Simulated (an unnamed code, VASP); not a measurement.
This is a calculation of IrS for the unnamed code.

File input.yaml:

```yaml
crystal:
  lattice:
    - [3.5581414899, 0.0, 0.0]
    - [-1.7790707399, 3.081440918, 0.0]
    - [0.0, 0.0, 4.4309185647]
  atoms:
    - { symbol: Ir, position: [0.0, 0.0, 0.5] }
    - { symbol: S, position: [0.66666667, 0.33333333, 0.0] }
kpoints:
  mp_grid: { grid: [9, 9, 6] }
scf:
  occupations: { method: fermi_dirac, width: 0.05 }
hamiltonian:
  xc: pbe
  pseudopotentials: { kind: all_electron, lapw: { basis_error: 0.0005 } }
output:
  forces: true
  stress: true
  eigenvalues: true
```

Potentials or basis: all-electron LAPW, scalar-relativistic.

The run is started by

```bash
$ dft run input.yaml --threads 1 --pin off --max-ram 3072MiB --backend cpu --events-out ev --progress --plain --runs-dir out
```

Problem. Translate it to VASP 6.6.1. Potentials there: VASP PAW PBE potentials, release 64 (Ir, S).

Solution. As run (the cutoff follows the program's own potentials):

File INCAR:

```
SYSTEM = IrS
PREC = Accurate
ENCUT = 500
EDIFF = 1E-6
ISMEAR = -1
SIGMA = 0.05
LREAL = .FALSE.
LASPH = .TRUE.
NELM = 120
ALGO = Normal
ISIF = 2
LWAVE = .FALSE.
LCHARG = .TRUE.
GGA = PE
LELF = .TRUE.
LVHAR = .TRUE.
NBANDS = 14
GGA_COMPAT = .FALSE.
```

KPOINTS

```
Automatic mesh
0
G
  9 9 6
  0 0 0
```

File POSCAR:

```
IrS
1.0
    3.5581414899      0.0000000000      0.0000000000
   -1.7790707399      3.0814409180      0.0000000000
    0.0000000000      0.0000000000      4.4309185647
Ir S
1 1
Direct
    0.0000000000      0.0000000000      0.5000000000
    0.6666666700      0.3333333300      0.0000000000
```

Potentials or basis: VASP PAW PBE potentials, release 64 (Ir, S).

The run is started by

```bash
$ cat potpaw_PBE.64/Ir/POTCAR potpaw_PBE.64/S/POTCAR > POTCAR
$ mpirun -np 1 vasp_std > vasp.out
```

Both were run:

|  | VASP | unnamed code | unnamed code less VASP |
| --- | --- | --- | --- |
| gap on the k mesh at the Fermi level (eV) | none | none | - |
| pressure (GPa) | -26.9 | -26.9 | 0.00 |
| traceless stress, the component that is largest in VASP (GPa) | -7.18 | -7.13 | +0.045 |

A gap of «none» marks a metal or a gap that the smearing closes. The unnamed code ran all-electron here, and VASP with PAW potentials.

Spin-orbit coupling is off throughout.

Time and hardware:

|  | unnamed code | VASP |
| --- | --- | --- |
| wall time | 15 s | not given |
| run on | 1 thread | 1 core |
| processor | Arm Neoverse V2 | Intel Xeon 8259CL |
| launch command | `dft run input.yaml --threads 1 --pin off --max-ram 3072MiB --backend cpu --events-out ev --progress --plain --runs-dir out` | `mpirun -np 1 vasp_std > vasp.out` |

Each run was timed once on a shared host, so it is rough. A time includes anything else that the run computed. The unnamed code was a development build. These times show the scale of the cost.
